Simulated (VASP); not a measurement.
Set up this calculation in VASP 6.6.1, as the native input.

| Quantity | Value |
| --- | --- |
| Task | relaxation of cell and atoms |
| Functional | PBE |
| Potentials or basis | VASP PAW PBE potentials, release 64 (Sr_sv, Zn, H) |
| Cutoff | 600 eV |
| k mesh | 8 × 8 × 6 |
| Occupations | gaussian, width 0.1 eV |
| Spin | no spin polarisation |
| Dipole correction | no |
| Further INCAR settings | ALGO = Fast; EDIFF = 1e-06; IBRION = 2; EDIFFG = -0.01; NSW = 100; ISIF = 3 |

The structure of Sr3Zn2H lies in POSCAR:

```
Sr3Zn2H
1.0
    5.1312471778      0.0000000000      0.0000000000
    0.0000000000      5.1312471778      0.0000000000
    0.0000000000      0.0000000000      8.6281284496
Sr Zn H
3 2 1
Direct
    0.5000000000      0.0000000000      0.0252143781
    0.0000000000      0.5000000000      0.0252143781
    0.5000000000      0.5000000000      0.4243283495
    0.5000000000      0.5000000000      0.7989174755
    0.0000000000      0.0000000000      0.2677014624
    0.0000000000      0.0000000000      0.4586259564
```

The cell was generated, and may not be a known phase.

These files were run (other wordings do the same):

INCAR

```
SYSTEM = Sr3Zn2H
PREC = Accurate ; ENCUT = 600
EDIFF = 1E-6 ; ISMEAR = 0
SIGMA = 0.1 ; LREAL = .False.
LASPH = .True. ; NELM = 100
ALGO = Fast ; ISIF = 3
LWAVE = .False. ; LCHARG = .False.
GGA = PE ; IBRION = 2
NSW = 100 ; EDIFFG = -0.01
```

KPOINTS

```
regular mesh
0
Gamma
  8 8 6
  0 0 0
```

Potentials or basis: VASP PAW PBE potentials, release 64 (Sr_sv, Zn, H).

Run with:

```sh
$ cat potpaw_PBE.64/Sr_sv/POTCAR potpaw_PBE.64/Zn/POTCAR potpaw_PBE.64/H/POTCAR > POTCAR
$ mpirun -np 1 vasp_std > vasp.out
```

Results of the run:

* Relaxed volume: 37.95 Å³/atom
* Relaxed cell: a = 5.135 Å, b = 5.135 Å, c = 8.636 Å, α = 90.00°, β = 90.00°, γ = 90.00°
* Space group after relaxing (to 0.1 Å): P4mm (No. 99)
* Energy gained by relaxing: 0.0 meV/atom
* Ionic steps: 2
* Pressure after relaxing: 0.0 GPa
* Largest force after relaxing: 0.008 eV/Å
* Band gap on the k mesh: zero (an odd number of electrons rules out a gap without spin polarisation)

It took 19 min on 1 thread of Oxide Virtual Turin-like Processor, with other jobs on the host, peak memory 0.67 GiB.
